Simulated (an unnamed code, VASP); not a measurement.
**Two plane-wave programs on H4CN2O**

```
CELL_PARAMETERS angstrom
5.57656 0.00000 0.00000
0.00000 5.57656 0.00000
0.00000 0.00000 4.67103
ATOMIC_POSITIONS crystal
H 0.25770 0.75770 0.28120
H 0.75770 0.74230 0.71880
H 0.74230 0.24230 0.28120
H 0.24230 0.25770 0.71880
H 0.14354 0.64354 0.95986
H 0.64354 0.85646 0.04014
H 0.85646 0.35646 0.95986
H 0.35646 0.14354 0.04014
C 0.00000 0.50000 0.32606
C 0.50000 0.00000 0.67394
N 0.14544 0.64544 0.17632
N 0.64544 0.85456 0.82368
N 0.85456 0.35456 0.17632
N 0.35456 0.14544 0.82368
O 0.00000 0.50000 0.59620
O 0.50000 0.00000 0.40380
```

Alike in both runs: functional r2SCAN; k mesh 4 × 4 × 6; occupations fermi-dirac, width 0.02 eV; no spin polarisation.

The unnamed code relaxed the structure, and its values are those at the end. VASP's run is a single point on that final structure, the one shown.

|  | VASP | unnamed code |
| --- | --- | --- |
| version | VASP 6.6.1 | unnamed code |
| potentials or method | VASP PAW PBE potentials, release 64 (H, C, N, O) | PAW plane waves |
| plane-wave cutoff (eV) | 520 | 500 |
| valence electrons in the cell | 48 | 48 |

|  | VASP | unnamed code | unnamed code less VASP |
| --- | --- | --- | --- |
| gap on the k mesh at the Fermi level (eV) | 5.58 | 5.58 | -0.009 |
| pressure (GPa) | 0.4 | 0.0 | -0.46 |
| rms of the force components (eV/Å) | 0.122 | 0.002 | -0.1202 |

VASP's potentials were made for PBE, not for r2SCAN. With one functional, cell and mesh, what is left measures potentials, basis and numerics.

Time and hardware:

- unnamed code: 24 s of wall time on 6 threads of an Intel Xeon Platinum 8488C (Sapphire Rapids), started by `dft run input.yaml --threads 6 --pin off --max-ram 14336MiB --backend cpu --events-out ev --progress --plain --runs-dir out`.

Each time is that of a single run on a shared host, so it is rough. The unnamed code's time covers its whole relaxation, of 6 steps. The unnamed code was a development build. These times show the scale of the cost.
